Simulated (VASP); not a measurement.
# MoS2 (P2_1/m) in VASP: a series of runs

MoS2 is run at these levels: PBE+D3(BJ); tasks: single point.

Everything below comes from runs of VASP 6.6.1. Logs are shortened: lines on timing, memory, paths and dates and some standing lists are left out, and cuts for length are marked.

## 1. The cell of the first run

It takes space group P2_1/m (No. 11, monoclinic). The conventional cell has a = 3.149 Å, b = 12.092 Å, c = 3.149 Å, α = 90.00°, β = 120.00°, γ = 90.00°. Mo (site symmetry m) has 6 S at 2.40 Å and 6 Mo at 3.15 Å within 3.2 Å. Within 3.3 Å of S (site symmetry 1) lie 3 Mo at 2.40 Å and 8 S at 3.13 to 3.25 Å.

## 2. Single point, PBE+D3(BJ) (atoms displaced along a vibrational mode)

Input file INCAR:

```
  PREC = Accurate
  ENCUT = 520
  EDIFF = 1E-7
  ISMEAR = 0
  SIGMA = 0.05
  LREAL = F
  LASPH = T
  NELM = 60
  ALGO = Normal
  ISIF = 2
  LWAVE = F
  LCHARG = F
  GGA = PE
  IVDW = 12
  NBANDS = 35
```

Input file KPOINTS:

```
regular mesh
0
Gamma
  12 12 4
```

Input file POSCAR:

```
MoS2
1.0
    3.1493579417      0.0000000000      0.0000000000
   -1.5746789709      2.7274239831      0.0000000000
    0.0000000000      0.0000000000     12.0917670417
Mo S
2 4
Direct
    0.2592547420      0.6666666667      0.2500000000
    0.7407452580      0.3333333333      0.7500000000
    0.4069057449      0.6666666667      0.6204968003
    0.5930942551      0.3333333333      0.1204968003
    0.4069057449      0.6666666667      0.8795031997
    0.5930942551      0.3333333333      0.3795031997
```

Potentials or basis: VASP PAW PBE potentials, release 64 (Mo_sv, S).

Command:

```console
cat potpaw_PBE.64/Mo_sv/POTCAR potpaw_PBE.64/S/POTCAR > POTCAR
mpirun -np 1 vasp_std > vasp.out
```

OUTCAR:

```text
PREC = Accurate
   ENCUT = 520
   EDIFF = 1E-7
   ISMEAR = 0
   LREAL = F
   LASPH = T
   NELM = 60
   ISIF = 2
   GGA = PE
   IVDW = 12
 IVDW          = 12

 ion  position               nearest neighbor table
   1  0.259  0.667  0.250-   4 2.40   6 2.40   4 2.40   6 2.40   4 2.40   6 2.40
   2  0.741  0.333  0.750-   3 2.40   5 2.40   3 2.40   5 2.40   3 2.40   5 2.40
   3  0.407  0.667  0.620-   2 2.40   2 2.40   2 2.40
   4  0.593  0.333  0.120-   1 2.40   1 2.40   1 2.40
   5  0.407  0.667  0.880-   2 2.40   2 2.40   2 2.40
   6  0.593  0.333  0.380-   1 2.40   1 2.40   1 2.40

  LATTYP: Found a hexagonal cell.
 ALAT       =     3.1493579417
 C/A-ratio  =     3.8394387890

  Lattice vectors:

 A1 = (   3.1493579417,   0.0000000000,   0.0000000000)
 A2 = (  -1.5746789709,   2.7274239831,   0.0000000000)
 A3 = (   0.0000000000,   0.0000000000,  12.0917670417)

Analysis of symmetry for initial positions (statically):
=====================================================================
 Subroutine PRICEL returns:
 Original cell was already a primitive cell.

 Routine SETGRP: Setting up the symmetry group for a
 hexagonal supercell.

 Subroutine GETGRP returns: Found  4 space group operations
 (whereof  2 operations were pure point group operations)
 out of a pool of 24 trial point group operations.

The static configuration has the point symmetry S_2 .
 The point group associated with its full space group is C_2h.

Analysis of symmetry for dynamics (positions and initial velocities):
=====================================================================
 Subroutine PRICEL returns:
 Original cell was already a primitive cell.

 Routine SETGRP: Setting up the symmetry group for a
 hexagonal supercell.

 Subroutine GETGRP returns: Found  4 space group operations
 (whereof  2 operations were pure point group operations)
 out of a pool of 24 trial point group operations.

The dynamic configuration has the point symmetry S_2 .
 The point group associated with its full space group is C_2h.

 Subroutine INISYM returns: Found  4 space group operations
 (whereof  2 operations are pure point group operations),
 and found     1 'primitive' translations

----------------------------------------------------------------------------------------

                                     Primitive cell

  volume of cell :     103.8639

  direct lattice vectors                    reciprocal lattice vectors
     3.149357942  0.000000000  0.000000000     0.317525038  0.183323166  0.000000000
    -1.574678971  2.727423983  0.000000000     0.000000000  0.366646332  0.000000000
     0.000000000  0.000000000 12.091767042     0.000000000  0.000000000  0.082700899

  length of vectors
     3.149357942  3.149357942 12.091767042     0.366646332  0.366646332  0.082700899

  position of ions in fractional coordinates (direct lattice)
     0.259254742  0.666666667  0.250000000
     0.740745258  0.333333333  0.750000000
     0.406905745  0.666666667  0.620496800
     0.593094255  0.333333333  0.120496800
     0.406905745  0.666666667  0.879503200
     0.593094255  0.333333333  0.379503200

  ion indices of the primitive-cell ions
   primitive index   ion index
                 1           1
                 2           2
                 3           3
                 4           4
                 5           5
                 6           6

----------------------------------------------------------------------------------------

 KPOINTS: regular mesh

Automatic generation of k-mesh.
 Grid dimensions read from file:
 generate k-points for:   12   12    4

 Generating k-lattice:

  Cartesian coordinates                     Fractional coordinates (reciprocal lattice)
     0.026460420  0.015276931  0.000000000     0.083333333  0.000000000  0.000000000
     0.000000000  0.030553861  0.000000000     0.000000000  0.083333333  0.000000000
     0.000000000  0.000000000  0.020675225     0.000000000  0.000000000  0.250000000

  Length of vectors
     0.030553861  0.030553861  0.020675225

  Shift w.r.t. Gamma in fractional coordinates (k-lattice)
     0.000000000  0.000000000  0.000000000

 Subroutine IBZKPT returns following result:
 ===========================================

 Found    222 irreducible k-points:

 Following reciprocal coordinates:
            Coordinates               Weight
  0.000000  0.000000  0.000000      1.000000
  0.083333 -0.000000  0.000000      2.000000
  0.000000  0.083333  0.000000      2.000000
 -0.083333  0.083333  0.000000      2.000000
  0.166667 -0.000000  0.000000      2.000000
  0.000000  0.166667  0.000000      2.000000
[... 16 lines left out ...]
  0.166667  0.083333  0.000000      2.000000
 -0.083333  0.250000  0.000000      2.000000
 [... further k-points ...]
   k-points           NKPTS =    222   k-points in BZ     NKDIM =    222   number of bands    NBANDS=     35
   number of dos      NEDOS =    301   number of ions     NIONS =      6
   total plane-waves  NPLWV =  51840
   dimension x,y,z NGX =    24 NGY =   24 NGZ =   90
   dimension x,y,z NGXF=    48 NGYF=   48 NGZF=  180
   ions per type =               2   4
   NGX,Y,Z   is equivalent  to a cutoff of  12.67, 12.67, 12.37 a.u.
   NGXF,Y,Z  is equivalent  to a cutoff of  25.34, 25.34, 24.75 a.u.
 SYSTEM =  unknown system
   PREC   = accura    normal or accurate (medium, high low for compatibility)
   ISTART =      0    job   : 0-new  1-cont  2-samecut
   ICHARG =      2    charge: 1-file 2-atom 10-const
   ISPIN  =      1    spin polarized calculation?
   LNONCOLLINEAR =      F non collinear calculations
   LSORBIT =      F    spin-orbit coupling
   LASPH  =      T    aspherical Exc in radial PAW
   ENCUT  =  520.0 eV  38.22 Ry    6.18 a.u.   5.86  5.86 22.48*2*pi/ulx,y,z
   NELM   =     60;   NELMIN=  2; NELMDL= -5     # of ELM steps
   EDIFF  = 0.1E-06   stopping-criterion for ELM
   LREAL  =      F    real-space projection
   EDIFFG = 0.1E-05   stopping-criterion for IOM
   NSW    =      0    number of steps for IOM
   IBRION =     -1    ionic relax: 0-MD 1-quasi-New 2-CG
   NFREE  =      0    steps in history (QN), initial steepest desc. (CG)
   ISIF   =      2    stress and relaxation
   ISYM   =      2    0-nonsym 1-usesym 2-fastsym
   POTIM  = 0.5000    time-step for ionic-motion
   TEBEG  =    0.0;   TEEND  =   0.0 temperature during run
   PSTRESS=    0.0 pullay stress
   NELECT =      52.0000    total number of electrons
   NUPDOWN=      -1.0000    fix difference up-down
   EMIN   =  10.00;   EMAX   =-10.00  energy-range for DOS
   EFERMI =   0.00;   METHOD = LEGACY
   ISMEAR =     0;   SIGMA  =   0.05  broadening in eV -4-tet -1-fermi 0-gaus
   EFERMI_NEDOS =   21; number of points for ismear=-14 and -15
   IALGO  =     38    algorithm
   IMIX   =      4    mixing-type and parameters
     AMIX     =   0.40;   BMIX     =  1.00
     AMIX_MAG =   1.60;   BMIX_MAG =  1.00
  volume/ion in A,a.u.               =      17.31       116.82
  Fermi-wavevector in a.u.,A,eV,Ry     =   1.299933  2.456518 22.991493  1.689827
  Thomas-Fermi vector in A             =   2.431165
   LORBIT       =      0    0 simple, 1 ext, 2 COOP (PROOUT), +10 PAW based schemes
   GGA     = PE    functional components
   LHFCALC =     F    Hartree Fock is set to
   AEXX    =    0.0000 exact exchange contribution
   IVDW    =    12    specifies the selected vdW correction
   LEPSILON=     F    determine dielectric tensor
   LRPA    =     F    only Hartree local field effects (RPA)
 non-spin polarized calculation
 Gauss-broadening in eV      SIGMA  =   0.05
  energy-cutoff  :      520.00
  volume of cell :      103.86
 maximum number of plane-waves:      2820
   NGX = 11   NGY = 11   NGZ = 45

 number of electron      52.0000004 magnetization

 Free energy of the ion-electron system (eV)
  ---------------------------------------------------
  ext. energy  EPLUGINS =         0.00000000
  ---------------------------------------------------
  free energy    TOTEN  =       -43.50734237 eV

  energy without entropy =      -43.50734237  energy(sigma->0) =      -43.50734237

 E-fermi :   8.2439     XC(G=0): -11.0096

 val. band max:        7.9734087673   @ k =   0.0000   0.0000   0.0000
 cond. band min:       8.7563537297   @ k =  -0.1667   0.3333   0.0000
 fundamental gap:      0.7829449623
 Fermi energy:         8.2438949576

 k-point     1 :       0.0000    0.0000    0.0000
  band No.  band energies     occupation
      1     -53.5869      2.00000
      2     -53.5869      2.00000
      3     -27.7523      2.00000
      4     -27.7522      2.00000
      5     -27.5090      2.00000
      6     -27.5090      2.00000
[... 27 lines left out ...]
     34      10.4460      0.00000
     35      13.5764      0.00000

 k-point     2 :       0.0833   -0.0000    0.0000
  band No.  band energies     occupation
      1     -53.5840      2.00000
      2     -53.5840      2.00000
      3     -27.7467      2.00000
      4     -27.7466      2.00000
      5     -27.5375      2.00000
      6     -27.5375      2.00000
[... 27 lines left out ...]
     34      10.3255      0.00000
     35      14.0843      0.00000

 k-point     3 :       0.0000    0.0833    0.0000
  band No.  band energies     occupation
      1     -53.5840      2.00000
      2     -53.5840      2.00000
      3     -27.7467      2.00000
      4     -27.7466      2.00000
      5     -27.5368      2.00000
      6     -27.5368      2.00000
[... 27 lines left out ...]
     34      10.2782      0.00000
     35      14.0777      0.00000

 k-point     4 :      -0.0833    0.0833    0.0000
  band No.  band energies     occupation
      1     -53.5841      2.00000
      2     -53.5840      2.00000
      3     -27.7467      2.00000
      4     -27.7466      2.00000
      5     -27.5366      2.00000
      6     -27.5366      2.00000
[... 27 lines left out ...]
     34      10.2989      0.00000
     35      14.0771      0.00000

 k-point     5 :       0.1667   -0.0000    0.0000
  band No.  band energies     occupation
      1     -53.5762      2.00000
      2     -53.5762      2.00000
      3     -27.7314      2.00000
      4     -27.7313      2.00000
      5     -27.6147      2.00000
      6     -27.6147      2.00000
[... 638 lines left out ...]
 k-point    22 :      -0.1667    0.0833    0.0000
  band No.  band energies     occupation
      1     -53.5787      2.00000
      2     -53.5787      2.00000
      3     -27.7362      2.00000
      4     -27.7361      2.00000
      5     -27.5885      2.00000
      6     -27.5885      2.00000
[... 27 lines left out ...]
     34      10.6545      0.00000
     35      14.8911      0.00000

 k-point    23 :       0.1667    0.0833    0.0000
  band No.  band energies     occupation
      1     -53.5693      2.00000
      2     -53.5693      2.00000
      3     -27.7181      2.00000
      4     -27.7180      2.00000
      5     -27.6758      2.00000
      6     -27.6758      2.00000
[... 27 lines left out ...]
     34      11.2894      0.00000
     35      15.6274      0.00000

 k-point    24 :      -0.0833    0.2500    0.0000
  band No.  band energies     occupation
      1     -53.5693      2.00000
      2     -53.5693      2.00000
      3     -27.7181      2.00000
      4     -27.7180      2.00000
      5     -27.6747      2.00000
      6     -27.6747      2.00000
[... 27 lines left out ...]
     34      11.1608      0.00000
     35      15.7531      0.00000

 [... further k-points ...]

------------------------ aborting loop because EDIFF is reached ----------------------------------------

 Edisp (eV)   -2.62444

 E8    (eV) :    -1.0582

  FORCE on cell =-STRESS in cart. coord.  units (eV):
  Direction    XX          YY          ZZ          XY          YZ          ZX
  --------------------------------------------------------------------------------------
  -------------------------------------------------------------------------------------
  Total      -0.07508     0.02695     0.17842    -0.08696     0.00000     0.00000
  in kB      -1.15820     0.41568     2.75220    -1.34147     0.00000     0.00000
  external pressure =        0.67 kB  Pullay stress =        0.00 kB

 VOLUME and BASIS-vectors are now :
 -----------------------------------------------------------------------------
  energy-cutoff  :      520.00
  volume of cell :      103.86
      direct lattice vectors                 reciprocal lattice vectors
     3.149357942  0.000000000  0.000000000     0.317525038  0.183323166  0.000000000
    -1.574678971  2.727423983  0.000000000     0.000000000  0.366646332  0.000000000
     0.000000000  0.000000000 12.091767042     0.000000000  0.000000000  0.082700899

 POSITION                                       TOTAL-FORCE (eV/Angst)
 -----------------------------------------------------------------------------------
     -0.23330      1.81828      3.02294         0.095952     -0.013161      0.000000
      1.80798      0.90914      9.06883        -0.095952      0.013161     -0.000000
      0.23171      1.81828      7.50290        -0.030444      0.028089      0.061276
      1.34297      0.90914      1.45702         0.030444     -0.028089      0.061276
      0.23171      1.81828     10.63475        -0.030444      0.028089     -0.061276
      1.34297      0.90914      4.58886         0.030444     -0.028089     -0.061276
 -----------------------------------------------------------------------------------
    total drift:                               -0.000000      0.000000      0.000000

  FREE ENERGIE OF THE ION-ELECTRON SYSTEM (eV)
  ---------------------------------------------------
  free  energy   TOTEN  =       -46.1317846574 eV

  energy  without entropy=      -46.1317846574  energy(sigma->0) =      -46.13178466
```

Wall time 11 min (1 thread of Intel Xeon 8259CL, shared host); peak memory 0.69 GiB.

What came out:

| Item | Value |
| --- | --- |
| Free energy | -46.1318 eV |
| Pressure | 0.1 GPa |
| Largest force | 0.097 eV/Å |
| Band gap on the k mesh | 0.78 eV (least direct gap 1.71 eV) |
| Dispersion energy per atom | -0.437 eV |

Forces on the atoms (eV/Å):
```
Mo   0.096 -0.013  0.000
Mo  -0.096  0.013  0.000
S   -0.030  0.028  0.061
S    0.030 -0.028  0.061
S   -0.030  0.028 -0.061
S    0.030 -0.028 -0.061
```

Caveat: the cell differs from its parent crystal (atoms displaced along a vibrational mode).

## 3. Single point, PBE+D3(BJ) (atoms displaced along a vibrational mode, the cell strained)

Input file INCAR:

```
ALGO = Normal ; EDIFF = 1E-7
ENCUT = 520 ; GGA = PE
ISIF = 2 ; ISMEAR = 0
IVDW = 12 ; LASPH = T
LCHARG = T ; LELF = T
LREAL = F ; LVHAR = T
LWAVE = F ; NBANDS = 35
NELM = 60 ; PREC = Accurate
SIGMA = 0.05
```

Input file KPOINTS:

```
k-points
0
Gamma
  12 12 4
```

Input file POSCAR:

```
MoS2
1.0
    3.0706239931      0.0000000000      0.0000000000
   -1.5353119966      2.6592383835      0.0000000000
    0.0000000000      0.0000000000     11.7894728657
Mo S
2 4
Direct
    0.1110658068      0.6666666667      0.2500000000
    0.8889341932      0.3333333333      0.7500000000
    0.5540821037      0.6666666667      0.6204968003
    0.4459178963      0.3333333333      0.1204968003
    0.5540821037      0.6666666667      0.8795031997
    0.4459178963      0.3333333333      0.3795031997
```

Potentials or basis: VASP PAW PBE potentials, release 64 (Mo_sv, S).

Command:

```console
cat potpaw_PBE.64/Mo_sv/POTCAR potpaw_PBE.64/S/POTCAR > POTCAR
mpirun -np 1 vasp_std > vasp.out
```

It took 14 min on 1 thread of Intel Xeon 8259CL, shared host; peak memory 0.65 GiB.

Results (log left out):

| Property | Result |
| --- | --- |
| Free energy | -45.6033 eV |
| Pressure | 15.2 GPa |
| Largest force | 1.036 eV/Å |
| Band gap on the k mesh | 0.60 eV (least direct gap 1.72 eV) |
| Dispersion energy per atom | -0.473 eV |

Forces on the atoms (eV/Å):
```
Mo   0.159 -0.083  0.000
Mo  -0.159  0.083  0.000
S    0.026  0.190 -1.018
S   -0.026 -0.190 -1.018
S    0.026  0.190  1.018
S   -0.026 -0.190  1.018
```

Stress tensor (GPa, compression positive):
```
13.06  0.06  0.00
 0.06 14.51  0.00
 0.00  0.00 18.16
```

Levels at points of the mesh, in eV from the valence-band top:
| k point | band 24 | band 25 | band 26 | band 27 | band 28 | band 29 |
| --- | --- | --- | --- | --- | --- | --- |
| (0.00, 0.00, 0.00) | -1.83 | -1.22 | 0.00 | 1.99 | 2.03 | 2.05 |
| (0.50, 0.00, 0.00) | -1.92 | -1.87 | -1.18 | 1.61 | 1.63 | 1.91 |
| (0.00, 0.50, 0.00) | -1.94 | -1.75 | -1.61 | 1.59 | 1.66 | 1.98 |
| (0.50, 0.50, 0.00) | -1.97 | -1.85 | -1.16 | 1.62 | 1.63 | 2.02 |
| (0.00, 0.00, 0.50) | -2.55 | -0.37 | -0.37 | 2.01 | 2.01 | 2.06 |
| (0.50, 0.00, 0.50) | -1.91 | -1.41 | -1.41 | 1.62 | 1.62 | 2.00 |
| (0.00, 0.50, 0.50) | -1.92 | -1.75 | -1.75 | 1.62 | 1.62 | 2.19 |
| (0.50, 0.50, 0.50) | -1.92 | -1.36 | -1.36 | 1.63 | 1.63 | 2.02 |

Caveat: the cell differs from its parent crystal (atoms displaced along a vibrational mode, the cell strained); the stress differs along the axes, from 13 to 18 GPa; forces of over 1 eV/Å act on the atoms, so gaps and moduli don't describe the material at rest.
